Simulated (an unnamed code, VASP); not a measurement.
# One calculation of SiC, two programs

```
Si C
1.0
     3.07600    0.00000    0.00000
    -1.53800    2.66389    0.00000
     0.00000    0.00000    5.04800
Si C
2 2
Direct
  0.33333 0.66667 0.00000
  0.66667 0.33333 0.50000
  0.33333 0.66667 0.50000
  0.66667 0.33333 0.00000
```

Alike in both runs: task relaxation of cell and atoms; functional r2SCAN; k mesh 9 × 9 × 4; occupations gaussian, width 0.1 eV; no spin polarisation.

|  | VASP | unnamed code |
| --- | --- | --- |
| version | VASP 6.6.1 | unnamed code |
| potentials or method | VASP PAW PBE potentials, release 64 (Si, C) | scalar-relativistic, plane waves, PAW |
| plane-wave cutoff (eV) | 600 | 600 |
| valence electrons in the cell | 16 | 16 |

|  | VASP | unnamed code | unnamed code less VASP |
| --- | --- | --- | --- |
| gap on the k mesh at the Fermi level, each at its own relaxed structure (eV) | 0.65 | 0.16 | -0.495 |
| relaxed volume (Å³/atom) | 10.69 | 10.50 | -0.186 |
| relaxed length of the cell vector where the two differ most in proportion (Å) | 5.049 | 4.925 | -0.1234 |

VASP's potentials were made for PBE, not for r2SCAN.

Time and hardware:

- unnamed code: 4.3 s of wall time on 4 threads of an Intel Xeon 6975P-C (Granite Rapids), started by `dft run input.yaml --threads 4 --pin off --max-ram 10240MiB --backend cpu --events-out ev --progress --plain --runs-dir out`.

Each run was timed once on a shared host, so it is rough. The unnamed code's time covers its whole relaxation, of 7 steps. The unnamed code was a development build.
